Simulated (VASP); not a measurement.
# B15As16 (a cell with a defect) in VASP: further runs, part 2 of 4

VASP 6.6.1. Earlier steps stand in the parts before.

## 3. Single point, PBE, collinear spin

The input, INCAR:

```
SYSTEM = B15As16
  PREC = Accurate
  ENCUT = 420
  EDIFF = 1E-6
  ISMEAR = 0
  SIGMA = 0.01
  LREAL = Auto
  LASPH = .True.
  NELM = 200
  ALGO = Normal
  ISIF = 2
  LWAVE = .False.
  LCHARG = .True.
  ISPIN = 2
  MAGMOM = 0.05 0.03 0.05 0.03 0.03 0.03 0.03 0.03 0.05 0.03 0.03 0.03 0.03 0.03 0.03 0.02 0.02 0.02 0.02 0.02 0.17 0.02 0.02 0.02 0.02 0.17 0.17 0.02 0.02 0.17 0.02
  LORBIT = 11
  NUPDOWN = 3.0
  GGA = PE
  LELF = .True.
  LVHAR = .True.
  NBANDS = 88
  GGA_COMPAT = .False.
```

The input, KPOINTS:

```
Automatic mesh
0
Gamma
  1 1 1
  0.25 0.25 0.25
```

The input, POSCAR:

```
B15As16
1.0
   -4.8093418000      4.8093418000     -4.8093418000
    4.8093418000      4.8093418000      4.8093418000
    4.8093418000     -4.8093418000     -4.8093418000
B As
15 16
Direct
   -0.0000938477      0.0007557470      0.7506237994
   -0.0004570532      0.2506311203      0.5004889999
   -0.0001398403      0.5009337799      0.2507501691
    0.0006128661      0.7510463323      0.0010097142
    0.2497207546      0.0006801589      0.5005198026
    0.2496497724      0.2507997049      0.2503523541
    0.2500190123      0.5008062988      0.0011096921
    0.2499930478      0.7514326672      0.7507260520
    0.4998448905      0.0008560951      0.2506589616
    0.4999230108      0.2507903801      0.0011058633
    0.5000404886      0.7514682116      0.5005944390
    0.7502856464      0.0013479042      0.0010609397
    0.7503484289      0.2509256493      0.7508738042
    0.7501741199      0.5009195336      0.5006575750
    0.7503922330      0.7510860690      0.2511163010
   -0.0009535540     -0.0001383024     -0.0002157407
    0.0010482862      0.2509453227      0.7508086017
    0.0010142067      0.5010097355      0.5008862530
   -0.0009145427      0.7500406215      0.2498027297
    0.2499852493      0.0019972784      0.7507440278
    0.2456145711      0.2466844589      0.4964045427
    0.2501006194      0.5010942204      0.2517537086
    0.2509522548      0.7507275912      0.0005745986
    0.4999755247      0.0019977543      0.5009231904
    0.4999308038      0.2509741110      0.2517157513
    0.5002398630      0.5009352715      0.0043347830
    0.5001085113      0.7549152834      0.7507981744
    0.7491599731      0.0000223693      0.2499230489
    0.7497616218      0.2516532506      0.0006278793
    0.7539716552      0.5011079678      0.7510433720
    0.7497899512      0.7506991528      0.5014000529
```

Potentials or basis: VASP PAW PBE potentials, release 64 (B, As).

On the command line:

```sh
$ cat potpaw_PBE.64/B/POTCAR potpaw_PBE.64/As/POTCAR > POTCAR
$ mpirun -np 1 vasp_std > vasp.out
```

OUTCAR:

```text
SYSTEM = B15As16
   PREC = Accurate
   ENCUT = 420
   EDIFF = 1E-6
   ISMEAR = 0
   LREAL = Auto
   LASPH = .True.
   NELM = 200
   ISIF = 2
   ISPIN = 2
   LORBIT = 11
   NUPDOWN = 3.0
   GGA = PE

 ion  position               nearest neighbor table
   1  1.000  0.001  0.751-  20 2.08  16 2.08  17 2.08  31 2.08
   2  1.000  0.251  0.500-  21 2.07  17 2.08  18 2.08  28 2.09
   3  1.000  0.501  0.251-  19 2.08  18 2.08  29 2.08  22 2.08
   4  0.001  0.751  0.001-  30 2.07  19 2.08  16 2.08  23 2.09
   5  0.250  0.001  0.501-  21 2.07  24 2.08  20 2.08  19 2.09
   6  0.250  0.251  0.250-  21 2.07  22 2.08  25 2.08  16 2.09
[... 12 lines left out ...]
  19  0.999  0.750  0.250-  15 2.08   4 2.08   3 2.08   5 2.09
  20  0.250  0.002  0.751-   1 2.08   5 2.08  10 2.08   8 2.09
  21  0.246  0.247  0.496-   5 2.07   2 2.07   6 2.07
  22  0.250  0.501  0.252-   6 2.08  11 2.08   3 2.08   7 2.09
  23  0.251  0.751  0.001-   9 2.08   8 2.08   7 2.08   4 2.09
  24  0.500  0.002  0.501-   5 2.08  13 2.08   9 2.08  11 2.09
  25  0.500  0.251  0.252-  14 2.08   9 2.08   6 2.08  10 2.09
  26  0.500  0.501  0.004-  10 2.07  15 2.07   7 2.08
  27  0.500  0.755  0.751-   8 2.07  12 2.07  11 2.07
  28  0.749  0.000  0.250-  12 2.08  15 2.08   9 2.08   2 2.09
  29  0.750  0.252  0.001-  13 2.08  10 2.08   3 2.08  12 2.09
  30  0.754  0.501  0.751-   4 2.07  13 2.07  14 2.07
  31  0.750  0.751  0.501-  14 2.08  11 2.08   1 2.08  15 2.09

  LATTYP: Found a body centered cubic cell.
 ALAT       =     9.6186836000

  Lattice vectors:

 A1 = (  -4.8093418000,   4.8093418000,  -4.8093418000)
 A2 = (   4.8093418000,   4.8093418000,   4.8093418000)
 A3 = (   4.8093418000,  -4.8093418000,  -4.8093418000)

Analysis of symmetry for initial positions (statically):
=====================================================================
 Subroutine PRICEL returns:
 Original cell was already a primitive cell.

 Routine SETGRP: Setting up the symmetry group for a
 body centered cubic supercell.

 Subroutine GETGRP returns: Found  1 space group operations
 (whereof  1 operations were pure point group operations)
 out of a pool of 48 trial point group operations.

The static configuration has the point symmetry C_1 .

Analysis of symmetry for dynamics (positions and initial velocities):
=====================================================================
 Subroutine PRICEL returns:
 Original cell was already a primitive cell.

 Routine SETGRP: Setting up the symmetry group for a
 body centered cubic supercell.

 Subroutine GETGRP returns: Found  1 space group operations
 (whereof  1 operations were pure point group operations)
 out of a pool of 48 trial point group operations.

The dynamic configuration has the point symmetry C_1 .

Analysis of structural, dynamic, and magnetic symmetry:
=====================================================================
 Subroutine PRICEL returns:
 Original cell was already a primitive cell.

 Routine SETGRP: Setting up the symmetry group for a
 body centered cubic supercell.

 Subroutine GETGRP returns: Found  1 space group operations
 (whereof  1 operations were pure point group operations)
 out of a pool of 48 trial point group operations.

The overall configuration has the point symmetry C_1 .

 Subroutine INISYM returns: Found  1 space group operations
 (whereof  1 operations are pure point group operations),
 and found     1 'primitive' translations
[... 142 lines left out ...]
   EMIN   =  10.00;   EMAX   =-10.00  energy-range for DOS
   EFERMI =   0.00;   METHOD = LEGACY
   ISMEAR =     0;   SIGMA  =   0.01  broadening in eV -4-tet -1-fermi 0-gaus
   EFERMI_NEDOS =   21; number of points for ismear=-14 and -15
   IALGO  =     38    algorithm
   IMIX   =      4    mixing-type and parameters
     AMIX     =   0.40;   BMIX     =  1.00
     AMIX_MAG =   1.60;   BMIX_MAG =  1.00
  volume/ion in A,a.u.               =      14.35        96.86
  Fermi-wavevector in a.u.,A,eV,Ry     =   1.072192  2.026149 15.641196  1.149596
  Thomas-Fermi vector in A             =   2.207955
   LORBIT       =     11    0 simple, 1 ext, 2 COOP (PROOUT), +10 PAW based schemes
   GGA     = PE    functional components
   LHFCALC =     F    Hartree Fock is set to
   AEXX    =    0.0000 exact exchange contribution
   IVDW    =     0    specifies the selected vdW correction
   LEPSILON=     F    determine dielectric tensor
   LRPA    =     F    only Hartree local field effects (RPA)
 spin polarized calculation
 Gauss-broadening in eV      SIGMA  =   0.01
  energy-cutoff  :      420.00
  volume of cell :      444.96
 maximum number of plane-waves:      8676
 NGX is ok and might be reduce to    56
   NGX = 27   NGY = 27   NGZ = 27

 number of electron     124.9999999 magnetization       3.0002009

 Free energy of the ion-electron system (eV)
  ---------------------------------------------------
  ext. energy  EPLUGINS =         0.00000000
  ---------------------------------------------------
  free energy    TOTEN  =      -171.38411578 eV

  energy without entropy =     -171.38411578  energy(sigma->0) =     -171.38411578

 E-fermi :   4.6572     XC(G=0): -10.3941

 val. band max:        5.6495304919   @ k =   0.2500   0.2500   0.2500
 cond. band min:       6.1175448917   @ k =   0.2500   0.2500   0.2500
 fundamental gap:      0.4680143998
 Fermi energy:         5.7204539845

 spin component 1

 k-point     1 :       0.2500    0.2500    0.2500
  band No.  band energies     occupation
      1      -8.5702      1.00000
      2      -8.5677      1.00000
      3      -8.5670      1.00000
      4      -8.2234      1.00000
      5      -6.3782      1.00000
      6      -6.3761      1.00000
[... 66 lines left out ...]
     73       8.3391      0.00000
     74       8.3603      0.00000
 Fermi energy:         4.6572336333

 spin component 2

 k-point     1 :       0.2500    0.2500    0.2500
  band No.  band energies     occupation
      1      -8.4974      1.00000
      2      -8.4950      1.00000
      3      -8.4944      1.00000
      4      -8.0912      1.00000
      5      -6.3261      1.00000
      6      -6.3241      1.00000
[... 66 lines left out ...]
     73       8.4365      0.00000
     74       8.4382      0.00000
 [bands above 74 left out]

------------------------ aborting loop because EDIFF is reached ----------------------------------------

  FORCE on cell =-STRESS in cart. coord.  units (eV):
  Direction    XX          YY          ZZ          XY          YZ          ZX
  --------------------------------------------------------------------------------------
  -------------------------------------------------------------------------------------
  Total        2.4922660      2.5024001      2.5286552      0.0340169      0.0125824      0.0136741
  in kB        8.9740411      9.0105314      9.1050699      0.1224866      0.0453063      0.0492371
  external PRESSURE =       9.0298808 kB  Pullay stress =       0.0000000 kB

 VOLUME and BASIS-vectors are now :
 -----------------------------------------------------------------------------
  energy-cutoff  :      420.00
  volume of cell :      444.96
      direct lattice vectors                 reciprocal lattice vectors
    -4.809341800  4.809341800 -4.809341800     0.000000000  0.103964330 -0.103964330
     4.809341800  4.809341800  4.809341800     0.103964330  0.103964330  0.000000000
     4.809341800 -4.809341800 -4.809341800     0.103964330  0.000000000 -0.103964330

 POSITION                                       TOTAL-FORCE (eV/Angst)
 -----------------------------------------------------------------------------------
     -1.19525      1.20252     -8.41526         0.002440     -0.003360      0.005958
     -1.19475      3.60549     -6.00880         0.009069     -0.005667      0.008331
     -1.19356      6.01189     -3.60545        -0.014176      0.002073     -0.005284
      3.61395      3.61013      3.60423         0.003077      0.011603      0.001599
      1.20945     -1.20291     -3.60489        -0.018832     -0.017370     -0.006016
      1.20956      1.20280     -1.19850        -0.025689      0.002590      0.004935
[... 23 lines left out ...]
      2.39592      2.42408     -4.82813        -0.002298     -0.021181      0.033714
      2.41578      4.80496     -2.40703         0.018415      0.000948     -0.008459
 -----------------------------------------------------------------------------------
    total drift:                                0.083545      0.014297      0.013885

  FREE ENERGIE OF THE ION-ELECTRON SYSTEM (eV)
  ---------------------------------------------------
  free  energy   TOTEN  =      -171.3841157806 eV

  energy  without entropy=     -171.3841157806  energy(sigma->0) =     -171.38411578

 total charge

# of ion       s       p       d       tot
------------------------------------------
    1        0.648   1.176   0.000   1.823
    2        0.647   1.168   0.000   1.815
    3        0.648   1.175   0.000   1.823
    4        0.647   1.168   0.000   1.815
    5        0.647   1.168   0.000   1.815
    6        0.647   1.168   0.000   1.815
[... 23 lines left out ...]
   30        1.204   1.577   0.062   2.844
   31        1.168   1.651   0.084   2.903
--------------------------------------------------
tot         28.541  43.658   1.261  73.461

 magnetization (x)

# of ion       s       p       d       tot
------------------------------------------
    1        0.007   0.041   0.000   0.047
    2        0.001   0.024   0.000   0.024
    3        0.007   0.041   0.000   0.047
    4        0.001   0.024   0.000   0.024
    5        0.001   0.024   0.000   0.024
    6        0.001   0.024   0.000   0.024
[... 23 lines left out ...]
   30        0.025   0.224   0.003   0.253
   31        0.002   0.026   0.003   0.031
--------------------------------------------------
tot          0.150   1.622   0.047   1.819
```

It took 7.3 min on 1 thread of Intel Xeon 8259CL, shared host; peak memory 0.54 GiB.

Results:

```yaml
Free_energy: -171.3841 eV
Pressure: 0.9 GPa
Largest_force: 0.058 eV/Å
Net_moment: 3.00 μB per cell
Site_moments: B +0.05, +0.02, +0.03 (each value once); As +0.03, +0.25 (each value once) μB
Valence_electrons_inside_the_program's_atomic_spheres: B 1.82, 1.81 (each value once); As 2.90, 2.85, 2.84 (each value once)
```

Forces in eV/Å, atoms in the order of the input:
```
B    0.002 -0.003  0.006
B    0.009 -0.006  0.008
B   -0.014  0.002 -0.005
B    0.003  0.012  0.002
B   -0.019 -0.017 -0.006
B   -0.026  0.003  0.005
B    0.000  0.011  0.013
B   -0.002 -0.018  0.000
B   -0.001  0.002 -0.012
B   -0.013  0.003 -0.003
B   -0.014 -0.009 -0.008
B    0.000  0.005  0.008
B   -0.016 -0.006 -0.008
B   -0.011  0.006 -0.007
B    0.015 -0.013  0.010
As   0.013 -0.008  0.008
As   0.010  0.009 -0.001
As   0.008  0.005 -0.006
As   0.003  0.000  0.004
As   0.000  0.008 -0.005
As   0.027  0.036 -0.036
As   0.008 -0.013 -0.006
As   0.003  0.013 -0.011
As   0.006  0.020  0.011
As   0.017 -0.006 -0.003
As  -0.009  0.007  0.023
As  -0.028 -0.020 -0.018
As  -0.001 -0.015  0.020
As   0.012  0.013 -0.006
As  -0.002 -0.021  0.034
As   0.018  0.001 -0.008
```

Caveat: the k points lie up to 0.92 Å⁻¹ apart; the moment is held away from its start; the total moment is fixed, so each spin has its own Fermi level.

(Part 2 of 4 ends here.)
